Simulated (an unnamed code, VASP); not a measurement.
## ReF3 in VASP and in the unnamed code

```
Re F
1.0
     4.07274    0.00000    0.00000
     0.00000    4.07274    0.00000
     0.00000    0.00000    4.07274
Re F
1 3
Cartesian
  0.0000 0.0000 0.0000
  2.0364 0.0000 0.0000
  0.0000 0.0000 2.0364
  0.0000 2.0364 0.0000
```

Alike in both runs: task single point; functional r2SCAN; k mesh 10 × 10 × 10; occupations gaussian, width 0.05 eV; collinear spin.

```csv
,VASP,unnamed code
version,VASP 6.6.1,unnamed code
potentials or method,"VASP PAW PBE potentials, release 64 (Re, F)","scalar-relativistic, plane waves, PAW"
plane-wave cutoff (eV),520,500
valence electrons in the cell,28,36
```

```tsv
	VASP	unnamed code	unnamed code less VASP
gap on the k mesh at the Fermi level (eV)	none	none	-
pressure (GPa)	-1.6	-2.8	-1.21
net moment per atom (μB)	0.50	0.50	0.000
size of the moment on the site where the two differ most (μB)	1.77	1.06	-0.715
```

VASP's potentials were made for PBE, not for r2SCAN. Site moments also hang on the region over which each program counts them. A gap of «none» marks a metal or a gap that the smearing closes. VASP's potentials hold 28 valence electrons a cell and the unnamed code's 36, so a difference there can come from the potentials and not from the codes. The unnamed code's warnings: stability check not made, xc potential rough in thin density.

Spin-orbit coupling is off throughout.

Time and hardware:

- unnamed code: 16 s of wall time on 2 threads of an Arm Neoverse V2, started by `dft run input.yaml --threads 2 --pin off --max-ram 2662MiB --backend cpu --events-out ev --progress --plain --runs-dir out`.

Each run was timed once on a host shared with other jobs, which can slow it. A run may also have computed things that aren't shown. The unnamed code was a development build.
